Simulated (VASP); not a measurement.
**YN (sol): single point with PBEsol**

The system is YN (sol).

```
Y N
1.0
     0.00000    2.45262    2.42139
     2.45262    0.00000    2.42139
     2.45262    2.45262    0.00000
Y N
1 1
Direct
  0.00000 0.00000 0.00000
  0.50000 0.50000 0.50000
```

This cell differs from its parent crystal: strained cell.

| Quantity | Value |
| --- | --- |
| Program | VASP 6.6.1 |
| Task | single point |
| Functional | PBEsol |
| Potentials or basis | VASP PAW PBE potentials, release 64 (Y_sv, N) |
| Cutoff | 600 eV |
| k mesh | 10 × 10 × 10 |
| Occupations | gaussian, width 0.01 eV |
| Spin | no spin polarisation |

The pressure is -3.0 GPa and the band gap on the k mesh is 0.04 eV, indirect (least direct gap 0.46 eV).

Stress tensor (GPa, compression positive):
```
-4.03  0.00  0.00
 0.00 -4.03  0.00
 0.00  0.00 -0.86
```

Levels at points of the mesh, in eV from the valence-band top:
```csv
k point,band 4,band 5,band 6,band 7,band 8,band 9,band 10,band 11,band 12,band 13
"(0.00, 0.00, 0.00)",-20.38,-12.91,-0.06,-0.06,0.00,3.02,3.02,3.13,4.03,4.99
"(0.50, 0.00, 0.00)",-20.46,-11.09,-4.19,-2.32,-2.31,5.66,6.32,6.38,6.61,10.09
"(0.50, 0.50, 0.00)",-20.74,-12.46,-1.47,-0.46,-0.46,0.04,6.84,7.24,7.92,7.92
"(0.50, 0.00, 0.50)",-20.71,-12.46,-1.58,-0.45,-0.38,0.08,6.80,7.25,7.85,7.99
```

It took 22 s on 1 thread of Intel(R) Xeon(R) 6975P-C (Granite Rapids), with other jobs on the host, peak memory 0.21 GiB.

Caveat: the cell differs from its parent crystal (strained cell); the PAW data sets were made with another functional, which shifts forces and pressure a little. A k mesh can miss the band edges.
